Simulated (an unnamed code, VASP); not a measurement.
# NiI3: VASP beside the unnamed code

The input INCAR:

```
ALGO = Normal ; EDIFF = 1E-7
ENCUT = 520 ; GGA = PE
ISIF = 2 ; ISMEAR = 0
ISPIN = 2 ; LASPH = T
LCHARG = T ; LDAU = T
LDAUJ = 0 0 ; LDAUL = 2 -1
LDAUPRINT = 1 ; LDAUTYPE = 2
LDAUU = 6.2 0 ; LELF = T
LMAXMIX = 4 ; LORBIT = 11
LREAL = F ; LVHAR = T
LWAVE = F ; MAGMOM = 1.83 0 0 0
NBANDS = 28 ; NELM = 150
PREC = Accurate ; SIGMA = 0.05
```

File KPOINTS:

```
k-points
0
Gamma
  4 4 4
```

File POSCAR:

```
NiI3
1.0
    5.5589997942      0.0000000000      0.0000000000
    0.0000000000      5.5589997942      0.0000000000
    0.0000000000      0.0000000000      5.5589997942
Ni I
1 3
Direct
    0.0000000000      0.0000000000      0.0000000000
    0.5000000000      0.0000000000      0.0000000000
    0.0000000000      0.0000000000      0.5000000000
    0.0000000000      0.5000000000      0.0000000000
```

Input for the unnamed code:

```yaml
crystal:
  lattice:
    - [5.5589997942, 0.0, 0.0]
    - [0.0, 5.5589997942, 0.0]
    - [0.0, 0.0, 5.5589997942]
  atoms:
    - { symbol: Ni, position: [0.0, 0.0, 0.0], spin: 1.83 }
    - { symbol: I, position: [0.5, 0.0, 0.0] }
    - { symbol: I, position: [0.0, 0.0, 0.5] }
    - { symbol: I, position: [0.0, 0.5, 0.0] }
basis:
  ecutwfc: 420
  ecutrho_ratio: 4
kpoints:
  mp_grid: { grid: [4, 4, 4] }
hamiltonian:
  xc: pbe
  hubbard: { sites: [{ species: Ni, l: d, u_eff: 6.2 }] }
scf:
  occupations: { method: gaussian, width: 0.05 }
  lower_state_search: "off"
output:
  forces: true
  stress: true
  eigenvalues: true
  populations: true
  hubbard: { sites: [{ species: Ni, l: d }] }
magnetization:
  spin_polarized: true
checkpoint:
  read: start.run
  write: ck
  compress: false
  write_wavefunctions: false
  write_every: 100000
```

Alike in both runs: task single point; functional PBE; k mesh 4 × 4 × 4; occupations gaussian, width 0.05 eV; collinear spin; Hubbard terms Ni d U = 6.2 eV.

|  | VASP | unnamed code |
| --- | --- | --- |
| version | VASP 6.6.1 | unnamed code |
| potentials or method | VASP PAW PBE potentials, release 64 (Ni, I) | scalar-relativistic, plane waves, PAW |
| plane-wave cutoff (eV) | 520 | 420 |
| valence electrons in the cell | 31 | 69 |

The unnamed code gave:

- gap on the k mesh at the Fermi level (eV): none
- pressure (GPa): -0.1
- net moment per atom (μB): 0.37
- size of the moment on the site where the two differ most (μB): 1.65

Problem. Which values does VASP return?

Solution. gap on the k mesh at the Fermi level (eV): none; pressure (GPa): -0.1; net moment per atom (μB): 0.35; size of the moment on the site where the two differ most (μB): 1.70.

Site moments also hang on the region over which each program counts them. The programs project onto different local orbitals, so the same U acts differently, and such runs can settle in different states. A gap of «none» marks a metal or a gap that the smearing closes. VASP's potentials hold 31 valence electrons a cell and the unnamed code's 69, so a difference there can come from the potentials and not from the codes. The unnamed code's warnings: filled band counts differ across k points.

Neither program's run includes spin-orbit coupling.

Run times:

|  | VASP | unnamed code |
| --- | --- | --- |
| wall time | not given | 7.9 s |
| run on | 1 core | 2 threads |
| processor | AMD EPYC 9R45 (Zen 5) | Arm Neoverse V2 |
| launch command | `mpirun -np 1 vasp_std > vasp.out` | `dft run input.yaml --threads 2 --pin off --max-ram 2662MiB --backend cpu --events-out ev --progress --plain --runs-dir out` |

Each time is that of a single run on a shared host, so it is rough. A run may also have computed things that aren't shown. The unnamed code was a development build. These times show the scale of the cost.
